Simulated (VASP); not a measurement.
# InAs (Pmma) in VASP: a series of runs, part 2 of 2

VASP 6.6.1.

## Step 3: Relaxation of cell and atoms, PBE

INCAR

```
SYSTEM = InAs
PREC = Accurate
ENCUT = 600
EDIFF = 1E-7
ISMEAR = 0
SIGMA = 0.1
LREAL = .False.
LASPH = .True.
NELM = 60
ALGO = Normal
ISIF = 3
LWAVE = .False.
LCHARG = .False.
GGA = PE
IBRION = 2
NSW = 90
EDIFFG = -0.04
```

KPOINTS

```
regular mesh
0
Gamma
  2 4 4
  0 0 0
```

POSCAR

```
InAs
1.0
    8.3340683000      0.0000000000      0.0000000000
    0.0000000000      4.7453096000      0.0000000000
    0.0000000000      0.0000000000      4.4931649400
In As
4 4
Direct
    0.7500000000      0.0000000000      0.3554073800
    0.0000000000      0.5000000000      0.0000000000
    0.2500000000      0.0000000000      0.6445926200
    0.5000000000      0.5000000000      0.0000000000
    0.7500000000      0.5000000000      0.6445926200
    0.0000000000      0.0000000000      0.0000000000
    0.2500000000      0.5000000000      0.3554073800
    0.5000000000      0.0000000000      0.0000000000
```

Potentials or basis: VASP PAW PBE potentials, release 64 (In_d, As).

Started as:

```sh
$ cat potpaw_PBE.64/In_d/POTCAR potpaw_PBE.64/As/POTCAR > POTCAR
$ mpirun -np 1 vasp_std > vasp.out
```

OUTCAR:

```text
SYSTEM = InAs
   PREC = Accurate
   ENCUT = 600
   EDIFF = 1E-7
   ISMEAR = 0
   LREAL = .False.
   LASPH = .True.
   NELM = 60
   ISIF = 3
   GGA = PE
   IBRION = 2
   NSW = 90
   EDIFFG = -0.04

 ion  position               nearest neighbor table
   1  0.750  0.000  0.355-   6 2.63   8 2.63   5 2.71   5 2.71   2 3.54   2 3.54   4 3.54   4 3.54

   2  0.000  0.500  0.000-   6 2.37   6 2.37   7 2.63   5 2.63   1 3.54   1 3.54   3 3.54   3 3.54

   3  0.250  0.000  0.645-   6 2.63   8 2.63   7 2.71   7 2.71   2 3.54   2 3.54   4 3.54   4 3.54

   4  0.500  0.500  0.000-   8 2.37   8 2.37   5 2.63   7 2.63   1 3.54   1 3.54   3 3.54   3 3.54

   5  0.750  0.500  0.645-   2 2.63   4 2.63   1 2.71   1 2.71
   6  0.000  0.000  0.000-   2 2.37   2 2.37   3 2.63   1 2.63
   7  0.250  0.500  0.355-   2 2.63   4 2.63   3 2.71   3 2.71
   8  0.500  0.000  0.000-   4 2.37   4 2.37   1 2.63   3 2.63

  LATTYP: Found a simple orthorhombic cell.
 ALAT       =     4.4931649400
 B/A-ratio  =     1.0561173835
 C/A-ratio  =     1.8548324870

  Lattice vectors:

 A1 = (   0.0000000000,   0.0000000000,  -4.4931649400)
 A2 = (   0.0000000000,   4.7453096000,   0.0000000000)
 A3 = (   8.3340683000,   0.0000000000,   0.0000000000)

Analysis of symmetry for initial positions (statically):
=====================================================================
[... 177 lines left out ...]
  ext. energy  EPLUGINS =         0.00000000
  ---------------------------------------------------
  free energy    TOTEN  =       -25.27185328 eV

  energy without entropy =      -25.25555500  energy(sigma->0) =      -25.26370414

------------------------ aborting loop because EDIFF is reached ----------------------------------------

  FORCE on cell =-STRESS in cart. coord.  units (eV):
  Direction    XX          YY          ZZ          XY          YZ          ZX
  --------------------------------------------------------------------------------------
  -------------------------------------------------------------------------------------
  Total       14.5116902     36.0431445      6.8698424      0.0000000      0.0000000      0.0000000
  in kB      130.8442406    324.9819847     61.9417377      0.0000000      0.0000000      0.0000000
  external PRESSURE =     172.5893210 kB  Pullay stress =       0.0000000 kB
[... 1780 lines left out ...]
     42       9.5408      0.00000
     43       9.8113      0.00000

[... ionic steps 4 to 19 ...]

--------------------------------------- Ionic step       20  -------------------------------------------

 number of electron      71.9999998 magnetization

------------------------ aborting loop because EDIFF is reached ----------------------------------------
[... 79 lines left out ...]
--------------------------------------- Ionic step       22  -------------------------------------------

 number of electron      72.0000016 magnetization

 Free energy of the ion-electron system (eV)
  ---------------------------------------------------
  ext. energy  EPLUGINS =         0.00000000
  ---------------------------------------------------
  free energy    TOTEN  =       -29.15137964 eV

  energy without entropy =      -29.13075235  energy(sigma->0) =      -29.14106599

 E-fermi :   6.5415     XC(G=0): -10.2490

 val. band max:        6.4762630495   @ k =   0.0000   0.2500   0.5000
 cond. band min:       6.5711978768   @ k =   0.5000   0.2500   0.5000
 fundamental gap:      0.0949348273
 Fermi energy:         6.5415383468
[... 861 lines left out ...]
  FREE ENERGIE OF THE ION-ELECTRON SYSTEM (eV)
  ---------------------------------------------------
  free  energy   TOTEN  =       -29.1513796352 eV

  energy  without entropy=      -29.1307523453  energy(sigma->0) =      -29.14106599

 reached required accuracy - stopping structural energy minimisation
```

OSZICAR:

```text
N       E                     dE             d eps       ncg     rms          rms(c)
DAV:   1     0.751215506411E+03    0.75122E+03   -0.36201E+04  1548   0.225E+03
DAV:   2     0.760922610405E+02   -0.67512E+03   -0.66525E+03  1548   0.536E+02
DAV:   3    -0.205104876046E+02   -0.96603E+02   -0.94430E+02  1817   0.209E+02
DAV:   4    -0.263869175314E+02   -0.58764E+01   -0.57865E+01  1880   0.489E+01
[... 266 lines left out ...]
DAV:   3    -0.291513805153E+02    0.36889E-03   -0.88468E-04  2031   0.337E-01    0.398E-02
DAV:   4    -0.291513789196E+02    0.15957E-05   -0.14220E-04  1768   0.102E-01    0.215E-02
DAV:   5    -0.291513786822E+02    0.23739E-06   -0.10327E-05  2335   0.282E-02    0.116E-02
DAV:   6    -0.291513795945E+02   -0.91232E-06   -0.26037E-06  1950   0.115E-02    0.186E-03
DAV:   7    -0.291513796352E+02   -0.40648E-07   -0.24321E-07  1081   0.532E-03
  22 F= -.29151380E+02 E0= -.29141066E+02  d E =-.154605E-02
```

CONTCAR:

```text
InAs
   1.00000000000000
     9.7820298991543631    0.0000000000000000    0.0000000000000000
     0.0000000000000000    5.7257940510866350    0.0000000000000000
     0.0000000000000000    0.0000000000000000    3.3297676798520968
  In              As
     4     4
Direct
     0.7500000000000000    0.0000000000000000    0.5136069906277577
     0.0000000000000000    0.5000000000000000    0.0000000000000000
     0.2500000000000000    0.0000000000000000    0.4863930093722422
     0.5000000000000000    0.5000000000000000    0.0000000000000000
     0.7500000000000000    0.5000000000000000    0.5080898726051707
     0.0000000000000000    0.0000000000000000    0.0000000000000000
     0.2500000000000000    0.5000000000000000    0.4919101273948294
     0.5000000000000000    0.0000000000000000    0.0000000000000000

  0.00000000E+00  0.00000000E+00  0.00000000E+00
  0.00000000E+00  0.00000000E+00  0.00000000E+00
  0.00000000E+00  0.00000000E+00  0.00000000E+00
  0.00000000E+00  0.00000000E+00  0.00000000E+00
  0.00000000E+00  0.00000000E+00  0.00000000E+00
  0.00000000E+00  0.00000000E+00  0.00000000E+00
  0.00000000E+00  0.00000000E+00  0.00000000E+00
  0.00000000E+00  0.00000000E+00  0.00000000E+00
```

Wall time 33 min (1 thread of Intel Xeon 6975P-C (Granite Rapids), shared host); peak memory 0.4 GiB.

Results:

- Free energy: -29.1514 eV
- Relaxed volume: 23.31 Å³/atom
- Relaxed cell: a = 9.782 Å, b = 5.726 Å, c = 3.330 Å, α = 90.00°, β = 90.00°, γ = 90.00°
- Space group after relaxing (to 0.1 Å): Immm (No. 71)
- Energy gained by relaxing: 484.9 meV/atom
- Ionic steps: 22
- Pressure after relaxing: -0.1 GPa
- Largest force after relaxing: 0.039 eV/Å
- Band gap on the k mesh: zero (bands 36 and 37 overlap by 3.09 eV)

Forces on the atoms (eV/Å):
```
In   0.000  0.000 -0.039
In   0.000  0.000  0.000
In   0.000  0.000  0.039
In   0.000  0.000  0.000
As   0.000  0.000 -0.028
As   0.000  0.000  0.000
As   0.000  0.000  0.028
As   0.000  0.000  0.000
```

Step by step:
| step | energy change (eV) | largest force (eV/Å) | pressure (GPa) | volume (Å³) |
| --- | --- | --- | --- | --- |
| 1 | 0.0000 | 1.4173 | 17.26 | 177.69 |
| 2 | -1.9638 | 0.5017 | -5.43 | 244.99 |
| 3 | -2.4981 | 0.8339 | -1.05 | 217.12 |
| 4 | -2.4985 | 0.8229 | -1.27 | 218.04 |
| 5 | -2.7079 | 0.8040 | -1.12 | 213.70 |
| 6 | -3.1336 | 0.7543 | 0.17 | 200.28 |
| 7 | -2.9080 | 0.8231 | 8.87 | 171.68 |
| 8 | -3.1558 | 0.7920 | 3.56 | 185.53 |
| 9 | -3.2836 | 0.6683 | 2.63 | 186.67 |
| 10 | -3.5499 | 0.3718 | 0.51 | 189.80 |
| 11 | -3.7754 | 0.0748 | -2.13 | 194.77 |
| 12 | -3.7717 | 0.1540 | -1.26 | 193.10 |
| 13 | -3.7948 | 0.0969 | -1.73 | 193.90 |
| 14 | -3.8448 | 0.0590 | -0.89 | 190.07 |
| 15 | -3.8499 | 0.0792 | -0.56 | 188.72 |
| 16 | -3.8703 | 0.0706 | -0.13 | 187.23 |
| 17 | -3.8742 | 0.0646 | 0.18 | 186.29 |
| 18 | -3.8742 | 0.0638 | 0.22 | 186.18 |
| 19 | -3.8770 | 0.0563 | -0.01 | 186.71 |
| 20 | -3.8780 | 0.0471 | -0.30 | 187.42 |
| 21 | -3.8794 | 0.0411 | -0.13 | 186.72 |
| 22 | -3.8795 | 0.0393 | -0.08 | 186.50 |

Final structure:
```yaml
crystal:
  lattice:
    - [9.78203, 0.00000, 0.00000]
    - [0.00000, 5.72579, 0.00000]
    - [0.00000, 0.00000, 3.32977]
  atoms:
    - { symbol: In, position: [0.75000, 0.00000, 0.51361] }
    - { symbol: In, position: [0.00000, 0.50000, 0.00000] }
    - { symbol: In, position: [0.25000, 0.00000, 0.48639] }
    - { symbol: In, position: [0.50000, 0.50000, 0.00000] }
    - { symbol: As, position: [0.75000, 0.50000, 0.50809] }
    - { symbol: As, position: [0.00000, 0.00000, 0.00000] }
    - { symbol: As, position: [0.25000, 0.50000, 0.49191] }
    - { symbol: As, position: [0.50000, 0.00000, 0.00000] }
```

Caveat: the k points lie up to 0.47 Å⁻¹ apart in the final cell, too coarse for converged energies and pressures of a metal; a cell axis changed by over 15 % at a fixed basis, so the end point is rough; spin-orbit coupling is left out, which moves the levels of the heavy elements.

The gap in the log of VASP goes by the Fermi energy; the results here count the filled bands.